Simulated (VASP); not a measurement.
# SrIBr in VASP: single point with PBE+D3(BJ)

Aim: the single point of SrIBr with PBE+D3(BJ).

All numbers are computed with VASP 6.6.1; they aren't measurements. Logs are shortened: lines on timing, memory, paths and dates and some standing lists are left out, and cuts for length are marked.

## (1) The cell of the first run

The cell holds a slab with vacuum, 3 atoms: a = 4.852 Å, b = 4.679 Å, c = 32.000 Å, α = 90.00°, β = 90.00°, γ = 121.22°.

## (2) Single point, PBE+D3(BJ) (strain along x +0.050, then relaxed in part)

File INCAR:

```
SYSTEM = SrIBr
  ALGO = Normal
  DIPOL = 0.5 0.5 0.500
  EDIFF = 1E-6
  ENCUT = 400
  GGA = PE
  GGA_COMPAT = .False.
  IDIPOL = 3
  ISIF = 2
  ISMEAR = 0
  IVDW = 12
  LASPH = .True.
  LCHARG = .True.
  LDIPOL = .True.
  LELF = .True.
  LREAL = .False.
  LVACPOTAV = .True.
  LVHAR = .True.
  LWAVE = .False.
  NBANDS = 19
  NELM = 120
  NELMDL = -8
  PREC = Accurate
  SIGMA = 0.02
```

File KPOINTS:

```
k-points
0
Gamma
  6 6 1
  0 0 0
```

File POSCAR:

```
SrIBr
1.0
    4.8516530606      0.0000000000      0.0000000000
   -2.4258265303      4.0015760008      0.0000000000
    0.0000000000      0.0000000000     32.0000000000
Sr Br I
1 1 1
Direct
    0.0001084109      0.0002168217      0.5038747238
    0.3376712845      0.6753425690      0.5494499256
    0.6622203046      0.3244406093      0.4466753506
```

Potentials or basis: VASP PAW PBE potentials, release 64 (Sr_sv, Br, I).

On the command line:

```sh
cat potpaw_PBE.64/Sr_sv/POTCAR potpaw_PBE.64/Br/POTCAR potpaw_PBE.64/I/POTCAR > POTCAR
mpirun -np 1 vasp_std > vasp.out
```

OUTCAR:

```text
SYSTEM = SrIBr
   EDIFF = 1E-6
   ENCUT = 400
   GGA = PE
   ISIF = 2
   ISMEAR = 0
   IVDW = 12
   LASPH = .True.
   LREAL = .False.
   NELM = 120
   NELMDL = -8
   PREC = Accurate
 IVDW          = 12

 ion  position               nearest neighbor table
   1  0.000  0.000  0.504-   2 3.07   2 3.11   2 3.11   3 3.27   3 3.30   3 3.30
   2  0.338  0.675  0.549-   1 3.07   1 3.11   1 3.11
   3  0.662  0.324  0.447-   1 3.27   1 3.30   1 3.30

  Warning from LATTYP: Monoclinic adjustment (A1->A3, A2->A1, A3->A2)!
  LATTYP: Found a base centered orthorhombic cell.
 ALAT       =     4.8516530606
 B/A-ratio  =     1.6495721977
 C/A-ratio  =     6.5956900875

  Lattice vectors:

 A1 = (   2.4258265303,  -4.0015760008,   0.0000000000)
 A2 = (   2.4258265303,   4.0015760008,   0.0000000000)
 A3 = (   0.0000000000,   0.0000000000,  32.0000000000)

Analysis of symmetry for initial positions (statically):
=====================================================================
 Subroutine PRICEL returns:
 Original cell was already a primitive cell.

 Routine SETGRP: Setting up the symmetry group for a
 base centered orthorhombic supercell.

 Subroutine GETGRP returns: Found  2 space group operations
 (whereof  2 operations were pure point group operations)
 out of a pool of  8 trial point group operations.

The static configuration has the point symmetry C_1h.

Analysis of symmetry for dynamics (positions and initial velocities):
=====================================================================
 Subroutine PRICEL returns:
 Original cell was already a primitive cell.

 Routine SETGRP: Setting up the symmetry group for a
 base centered orthorhombic supercell.

 Subroutine GETGRP returns: Found  2 space group operations
 (whereof  2 operations were pure point group operations)
 out of a pool of  8 trial point group operations.

The dynamic configuration has the point symmetry C_1h.

 Subroutine INISYM returns: Found  2 space group operations
 (whereof  2 operations are pure point group operations),
 and found     1 'primitive' translations

----------------------------------------------------------------------------------------

                                     Primitive cell

  volume of cell :     621.2563

  direct lattice vectors                    reciprocal lattice vectors
     4.851653061  0.000000000  0.000000000     0.206115315  0.124950769  0.000000000
    -2.425826530  4.001576001  0.000000000     0.000000000  0.249901539  0.000000000
     0.000000000  0.000000000 32.000000000     0.000000000  0.000000000  0.031250000

  length of vectors
     4.851653061  4.679449203 32.000000000     0.241031570  0.249901539  0.031250000

  position of ions in fractional coordinates (direct lattice)
     0.000108411  0.000216822  0.503874724
     0.337671284  0.675342569  0.549449926
     0.662220305  0.324440609  0.446675351

  ion indices of the primitive-cell ions
   primitive index   ion index
                 1           1
                 2           2
                 3           3

----------------------------------------------------------------------------------------

 KPOINTS: k-points

Automatic generation of k-mesh.
 Grid dimensions read from file:
 generate k-points for:    6    6    1

 Generating k-lattice:

  Cartesian coordinates                     Fractional coordinates (reciprocal lattice)
     0.034352553  0.020825128  0.000000000     0.166666667  0.000000000  0.000000000
     0.000000000  0.041650256  0.000000000     0.000000000  0.166666667  0.000000000
     0.000000000  0.000000000  0.031250000     0.000000000  0.000000000  1.000000000

  Length of vectors
     0.040171928  0.041650256  0.031250000

  Shift w.r.t. Gamma in fractional coordinates (k-lattice)
     0.000000000  0.000000000  0.000000000

 Subroutine IBZKPT returns following result:
 ===========================================

 Found     13 irreducible k-points:

 Following reciprocal coordinates:
            Coordinates               Weight
  0.000000  0.000000  0.000000      1.000000
  0.166667 -0.000000  0.000000      4.000000
  0.333333  0.000000  0.000000      4.000000
  0.500000  0.000000  0.000000      2.000000
  0.000000  0.166667  0.000000      2.000000
  0.166667  0.166667  0.000000      4.000000
  0.333333  0.166667  0.000000      4.000000
  0.500000  0.166667  0.000000      4.000000
 -0.333333  0.166667  0.000000      2.000000
  0.000000  0.333333  0.000000      2.000000
  0.166667  0.333333  0.000000      4.000000
  0.333333  0.333333  0.000000      2.000000
  0.000000  0.500000  0.000000      1.000000
   k-points           NKPTS =     13   k-points in BZ     NKDIM =     13   number of bands    NBANDS=     19
   number of dos      NEDOS =    301   number of ions     NIONS =      3
   total plane-waves  NPLWV = 215040
   dimension x,y,z NGX =    32 NGY =   32 NGZ =  210
   dimension x,y,z NGXF=    64 NGYF=   64 NGZF=  420
   ions per type =               1   1   1
   NGX,Y,Z   is equivalent  to a cutoff of  10.97, 11.37, 10.91 a.u.
   NGXF,Y,Z  is equivalent  to a cutoff of  21.93, 22.74, 21.82 a.u.
 SYSTEM =  SrIBr
   PREC   = accura    normal or accurate (medium, high low for compatibility)
   ISTART =      0    job   : 0-new  1-cont  2-samecut
   ICHARG =      2    charge: 1-file 2-atom 10-const
   ISPIN  =      1    spin polarized calculation?
   LNONCOLLINEAR =      F non collinear calculations
   LSORBIT =      F    spin-orbit coupling
   LASPH  =      T    aspherical Exc in radial PAW
   ENCUT  =  400.0 eV  29.40 Ry    5.42 a.u.   7.91  7.63 52.18*2*pi/ulx,y,z
   NELM   =    120;   NELMIN=  2; NELMDL= -8     # of ELM steps
   EDIFF  = 0.1E-05   stopping-criterion for ELM
   LREAL  =      F    real-space projection
   EDIFFG = 0.1E-04   stopping-criterion for IOM
   NSW    =      0    number of steps for IOM
   IBRION =     -1    ionic relax: 0-MD 1-quasi-New 2-CG
   NFREE  =      0    steps in history (QN), initial steepest desc. (CG)
   ISIF   =      2    stress and relaxation
   ISYM   =      2    0-nonsym 1-usesym 2-fastsym
   POTIM  = 0.5000    time-step for ionic-motion
   TEBEG  =    0.0;   TEEND  =   0.0 temperature during run
   PSTRESS=    0.0 pullay stress
   NELECT =      24.0000    total number of electrons
   NUPDOWN=      -1.0000    fix difference up-down
   EMIN   =  10.00;   EMAX   =-10.00  energy-range for DOS
   EFERMI =   0.00;   METHOD = LEGACY
   ISMEAR =     0;   SIGMA  =   0.02  broadening in eV -4-tet -1-fermi 0-gaus
   EFERMI_NEDOS =   21; number of points for ismear=-14 and -15
   IALGO  =     38    algorithm
   IMIX   =      4    mixing-type and parameters
     AMIX     =   0.40;   BMIX     =  1.00
     AMIX_MAG =   1.60;   BMIX_MAG =  1.00
  volume/ion in A,a.u.               =     207.09      1397.48
  Fermi-wavevector in a.u.,A,eV,Ry     =   0.553420  1.045812  4.167109  0.306274
  Thomas-Fermi vector in A             =   1.586286
   LORBIT       =      0    0 simple, 1 ext, 2 COOP (PROOUT), +10 PAW based schemes
   GGA     = PE    functional components
   LHFCALC =     F    Hartree Fock is set to
   AEXX    =    0.0000 exact exchange contribution
   IVDW    =    12    specifies the selected vdW correction
   LEPSILON=     F    determine dielectric tensor
   LRPA    =     F    only Hartree local field effects (RPA)
 non-spin polarized calculation
 Gauss-broadening in eV      SIGMA  =   0.02
  energy-cutoff  :      400.00
  volume of cell :      621.26
 maximum number of plane-waves:     11315
   NGX = 15   NGY = 15   NGZ =105

 dipolmoment           0.000000      0.000000      0.000012 electrons x Angstroem

 number of electron      23.9999998 magnetization

 dipolmoment           0.000000      0.000000     -0.037818 electrons x Angstroem

 Free energy of the ion-electron system (eV)
  ---------------------------------------------------
  ext. energy  EPLUGINS =         0.00000000
  ---------------------------------------------------
  free energy    TOTEN  =       -10.55077543 eV

  energy without entropy =      -10.55077543  energy(sigma->0) =      -10.55077543

 E-fermi :  -5.2573     XC(G=0):  -1.8100

 val. band max:       -5.4434144291   @ k =   0.0000   0.0000   0.0000
 cond. band min:      -1.0420796867   @ k =   0.0000   0.0000   0.0000
 fundamental gap:      4.4013347424
 Fermi energy:        -5.2572500388

 k-point     1 :       0.0000    0.0000    0.0000
  band No.  band energies     occupation
      1     -39.2358      2.00000
      2     -21.3316      2.00000
      3     -21.2124      2.00000
      4     -21.2068      2.00000
      5     -18.5516      2.00000
      6     -15.9300      2.00000
[... 11 lines left out ...]
     18       1.0813      0.00000
     19       1.3743      0.00000

 k-point     2 :       0.1667   -0.0000    0.0000
  band No.  band energies     occupation
      1     -39.2351      2.00000
      2     -21.3213      2.00000
      3     -21.2451      2.00000
      4     -21.2143      2.00000
      5     -18.5239      2.00000
      6     -15.9056      2.00000
[... 11 lines left out ...]
     18       1.3364      0.00000
     19       1.4583      0.00000

 k-point     3 :       0.3333    0.0000    0.0000
  band No.  band energies     occupation
      1     -39.2336      2.00000
      2     -21.3352      2.00000
      3     -21.2788      2.00000
      4     -21.2220      2.00000
      5     -18.4768      2.00000
      6     -15.8502      2.00000
[... 11 lines left out ...]
     18       1.6325      0.00000
     19       1.7397      0.00000

 k-point     4 :       0.5000    0.0000    0.0000
  band No.  band energies     occupation
      1     -39.2329      2.00000
      2     -21.3657      2.00000
      3     -21.2705      2.00000
      4     -21.2256      2.00000
      5     -18.4571      2.00000
      6     -15.8191      2.00000
[... 11 lines left out ...]
     18       1.7384      0.00000
     19       1.8830      0.00000

 k-point     5 :       0.0000    0.1667    0.0000
  band No.  band energies     occupation
      1     -39.2349      2.00000
      2     -21.3205      2.00000
      3     -21.2494      2.00000
      4     -21.2125      2.00000
      5     -18.5234      2.00000
      6     -15.9021      2.00000
[... 11 lines left out ...]
     18       1.3810      0.00000
     19       1.4581      0.00000

 k-point     6 :       0.1667    0.1667    0.0000
  band No.  band energies     occupation
      1     -39.2338      2.00000
      2     -21.3202      2.00000
      3     -21.2818      2.00000
      4     -21.2234      2.00000
      5     -18.4868      2.00000
      6     -15.8595      2.00000
[... 11 lines left out ...]
     18       1.6193      0.00000
     19       1.7810      0.00000

 k-point     7 :       0.3333    0.1667    0.0000
  band No.  band energies     occupation
      1     -39.2328      2.00000
      2     -21.3494      2.00000
      3     -21.2738      2.00000
      4     -21.2415      2.00000
      5     -18.4550      2.00000
      6     -15.8162      2.00000
[... 11 lines left out ...]
     18       1.7773      0.00000
     19       2.1239      0.00000

 k-point     8 :       0.5000    0.1667    0.0000
  band No.  band energies     occupation
      1     -39.2329      2.00000
      2     -21.3417      2.00000
      3     -21.2713      2.00000
      4     -21.2505      2.00000
      5     -18.4548      2.00000
      6     -15.8201      2.00000
[... 11 lines left out ...]
     18       1.7391      0.00000
     19       2.1383      0.00000

 k-point     9 :      -0.3333    0.1667    0.0000
  band No.  band energies     occupation
      1     -39.2341      2.00000
      2     -21.3137      2.00000
      3     -21.2747      2.00000
      4     -21.2340      2.00000
      5     -18.4871      2.00000
      6     -15.8669      2.00000
[... 11 lines left out ...]
     18       1.5199      0.00000
     19       1.7364      0.00000

 k-point    10 :       0.0000    0.3333    0.0000
  band No.  band energies     occupation
      1     -39.2332      2.00000
      2     -21.3410      2.00000
      3     -21.2760      2.00000
      4     -21.2238      2.00000
      5     -18.4768      2.00000
      6     -15.8383      2.00000
[... 11 lines left out ...]
     18       1.6954      0.00000
     19       1.8552      0.00000

 k-point    11 :       0.1667    0.3333    0.0000
  band No.  band energies     occupation
      1     -39.2324      2.00000
      2     -21.3543      2.00000
      3     -21.2694      2.00000
      4     -21.2440      2.00000
      5     -18.4556      2.00000
      6     -15.8078      2.00000
[... 11 lines left out ...]
     18       1.8261      0.00000
     19       2.1544      0.00000

 k-point    12 :       0.3333    0.3333    0.0000
  band No.  band energies     occupation
      1     -39.2323      2.00000
      2     -21.3361      2.00000
      3     -21.2782      2.00000
      4     -21.2656      2.00000
      5     -18.4436      2.00000
      6     -15.7989      2.00000
[... 11 lines left out ...]
     18       1.9766      0.00000
     19       2.5797      0.00000

 k-point    13 :       0.0000    0.5000    0.0000
  band No.  band energies     occupation
      1     -39.2323      2.00000
      2     -21.3735      2.00000
      3     -21.2649      2.00000
      4     -21.2294      2.00000
      5     -18.4582      2.00000
      6     -15.8024      2.00000
[... 11 lines left out ...]
     18       1.8430      0.00000
     19       1.9615      0.00000

------------------------ aborting loop because EDIFF is reached ----------------------------------------

 vacuum level on the upper side and lower side of the slab       (xc-potential included)        -0.232        -0.013

 Edisp (eV)   -0.48333

 E8    (eV) :    -0.2390

  FORCE on cell =-STRESS in cart. coord.  units (eV):
  Direction    XX          YY          ZZ          XY          YZ          ZX
  --------------------------------------------------------------------------------------
  -------------------------------------------------------------------------------------
  Total      -0.85812    -0.15000     0.02818     0.00000     0.02944     0.00000
  in kB      -2.21304    -0.38684     0.07268     0.00000     0.07593     0.00000
  external pressure =       -0.84 kB  Pullay stress =        0.00 kB

 VOLUME and BASIS-vectors are now :
 -----------------------------------------------------------------------------
  energy-cutoff  :      400.00
  volume of cell :      621.26
      direct lattice vectors                 reciprocal lattice vectors
     4.851653061  0.000000000  0.000000000     0.206115315  0.124950769  0.000000000
    -2.425826530  4.001576001  0.000000000     0.000000000  0.249901539  0.000000000
     0.000000000  0.000000000 32.000000000     0.000000000  0.000000000  0.031250000

 POSITION                                       TOTAL-FORCE (eV/Angst)
 -----------------------------------------------------------------------------------
      0.00000      0.00087     16.12399        -0.000000     -0.001265      0.000788
     -0.00000      2.70243     17.58240        -0.000000      0.009745      0.016688
      2.42583      1.29827     14.29361         0.000000     -0.008480     -0.017476
 -----------------------------------------------------------------------------------
    total drift:                                0.000000      0.000559     -0.000558

  FREE ENERGIE OF THE ION-ELECTRON SYSTEM (eV)
  ---------------------------------------------------
  free  energy   TOTEN  =       -11.0341023570 eV

  energy  without entropy=      -11.0341023570  energy(sigma->0) =      -11.03410236

 vacuum level on the upper side and lower side of the slab         1.198         1.551
```

Wall time 5.3 min (1 thread of Intel Xeon 8481C, shared host); peak memory 0.54 GiB.

What came out:

```yaml
Free_energy: -11.0341 eV
Largest_force: 0.019 eV/Å
Band_gap_on_the_k_mesh: 4.40 eV
Dispersion_energy_per_atom: -0.161 eV
Ionisation_potential_of_the_upper_face: 6.64 eV
```

Forces in eV/Å, atoms in the order of the input:
```
Sr   0.000 -0.001  0.001
Br   0.000  0.010  0.017
I    0.000 -0.008 -0.017
```

Caveat: the cell differs from its parent crystal (strain along x +0.050, then relaxed in part); spin-orbit coupling is left out, which moves the levels of the heavy elements.
